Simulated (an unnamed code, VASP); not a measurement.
# CsPbCl3: VASP beside the unnamed code

```
CELL_PARAMETERS angstrom
5.59641 0.00000 0.00000
0.00000 5.59641 0.00000
0.00000 0.00000 5.59641
ATOMIC_POSITIONS crystal
Cs 0.00000 0.00000 0.00000
Pb 0.50000 0.50000 0.50000
Cl 0.50000 0.50000 0.00000
Cl 0.00000 0.50000 0.50000
Cl 0.50000 0.00000 0.50000
```

Alike in both runs: functional PBEsol; k mesh 3 × 3 × 3; no spin polarisation.

The unnamed code relaxed the structure, and its values are those at the end. VASP's run is a single point on that final structure, the one shown.

|  | VASP | unnamed code |
| --- | --- | --- |
| version | VASP 6.6.1 | unnamed code |
| potentials or method | VASP PAW PBE potentials, release 64 (Cs_sv, Pb_d, Cl) | PAW plane waves |
| plane-wave cutoff (eV) | 520 | 420 |
| occupations | fermi-dirac, width 0.1 eV | fermi-dirac |
| valence electrons in the cell | 44 | 44 |

|  | VASP | unnamed code | unnamed code less VASP |
| --- | --- | --- | --- |
| gap on the k mesh at the Fermi level (eV) | 4.19 | 4.18 | -0.008 |
| pressure (GPa) | 0.0 | 0.0 | +0.03 |

VASP's potentials were made for PBE, not for PBEsol.

Neither program's run includes spin-orbit coupling.

Run times:

- unnamed code: 7.7 s of wall time on 1 thread of an Arm Neoverse V1, started by `dft run input.yaml --threads 1 --pin off --max-ram 2560MiB --backend cpu --events-out ev --progress --plain --runs-dir out`.

Each run was timed once on a host shared with other jobs, which can slow it. The unnamed code's time covers its whole relaxation, of 4 steps. The unnamed code was a development build. These times show the scale of the cost.
